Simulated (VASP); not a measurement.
Set up this calculation in VASP 6.6.1, as the native input.

```yaml
Task: single point
Functional: PBE
Potentials_or_basis: VASP PAW PBE potentials, release 64 (Ga_d, N)
Cutoff: 520 eV
k_mesh: 10 × 10 × 3
Occupations: gaussian, width 0.05 eV
Spin: no spin polarisation
Dipole_correction: no
Further_INCAR_settings: ALGO = Normal; EDIFF = 1e-06; NBANDS = 46
```

The structure of GaN lies in POSCAR:

```
GaN
1.0
   -3.2184289111      0.0000000000      0.0000000000
   -1.6092144555     -2.7872411973      0.0000000000
    0.0000000000      0.0000000000     12.4860608832
Ga N
4 4
Direct
    0.3333333333      0.3333333333      0.1308574767
    0.3333333333      0.3333333333      0.5507681668
    0.6666666667      0.6666666667      0.7607235118
    0.6666666667      0.6666666667      0.3408128218
    0.3333333333      0.3333333333      0.7089639034
    0.3333333333      0.3333333333      0.2890532133
    0.6666666667      0.6666666667      0.0790978683
    0.6666666667      0.6666666667      0.4990085584
```

The input as run:

INCAR

```
SYSTEM = GaN
PREC     = Accurate       ! precision mode
ENCUT    = 520            ! plane-wave cutoff, eV
EDIFF    = 1E-6           ! SCF threshold, eV
ISMEAR   = 0              ! smearing method
SIGMA    = 0.05           ! smearing width, eV
LREAL    = .FALSE.        ! projectors in reciprocal space
LASPH    = .TRUE.         ! aspherical terms in the spheres
NELM     = 100            ! most SCF steps
ALGO     = Normal         ! electronic algorithm
ISIF     = 2              ! what is computed and relaxed
LWAVE    = .FALSE.        ! write WAVECAR
LCHARG   = .TRUE.         ! write CHGCAR
GGA      = PE             ! functional
LELF     = .TRUE.         ! ELF
LVHAR    = .TRUE.       
NBANDS   = 46             ! bands
```

KPOINTS

```
Automatic mesh
0
G
  10 10 3
  0 0 0
```

Potentials or basis: VASP PAW PBE potentials, release 64 (Ga_d, N).

The run is started by

```console
$ cat potpaw_PBE.64/Ga_d/POTCAR potpaw_PBE.64/N/POTCAR > POTCAR
$ mpirun -np 1 vasp_std > vasp.out
```

Results of the run:

The pressure is -1.0 GPa, the largest force is 1.945 eV/Å and the band gap on the k mesh is zero (band 36 reaches 4.59 eV, above the bottom of band 37 at 4.23 eV).

Caveat: forces of over 1 eV/Å act on the atoms, so gaps and moduli don't describe the material at rest.

Run time: 2.8 min on 1 thread of Intel(R) Xeon(R) 6975P-C (Granite Rapids) (shared host), peak memory 0.29 GiB.
